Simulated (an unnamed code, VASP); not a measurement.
**One calculation of InH, two programs**

```
In H
1.0
     3.31558    0.00000    0.00000
    -1.65779    2.87138    0.00000
     0.00000    0.00000   13.74819
In H
4 4
Direct
  0.00000 0.00000 0.00000
  0.33333 0.66667 0.25000
  0.00000 0.00000 0.50000
  0.66667 0.33333 0.75000
  0.00000 0.00000 0.85670
  0.00000 0.00000 0.14330
  0.00000 0.00000 0.35670
  0.00000 0.00000 0.64330
```

Alike in both runs: task relaxation of cell and atoms; functional PBE; k mesh 12 × 12 × 4; occupations gaussian, width 0.1 eV; no spin polarisation.

|  | VASP | unnamed code |
| --- | --- | --- |
| version | VASP 6.6.1 | unnamed code |
| potentials or method | VASP PAW PBE potentials, release 64 (In_d, H) | scalar-relativistic, plane waves, PAW |
| plane-wave cutoff (eV) | 500 | 420 |
| valence electrons in the cell | 56 | 56 |

```tsv
	VASP	unnamed code	unnamed code less VASP
gap on the k mesh at the Fermi level, each at its own relaxed structure (eV)	none	none	-
relaxed volume (Å³/atom)	16.29	16.40	+0.111
relaxed length of the cell vector where the two differ most in proportion (Å)	13.902	13.947	+0.0454
```

A gap of «none» marks a metal or a gap that the smearing closes.

Run times:

- unnamed code: 9.8 s of wall time on 2 threads of an AMD EPYC 9R45 (Zen 5), started by `dft run input.yaml --threads 2 --pin off --max-ram 5120MiB --backend cpu --events-out ev --progress --plain --runs-dir out`.

Each run was timed once on a shared host, so it is rough. The unnamed code's time covers its whole relaxation, of 5 steps. The unnamed code was a development build. These times show the scale of the cost.
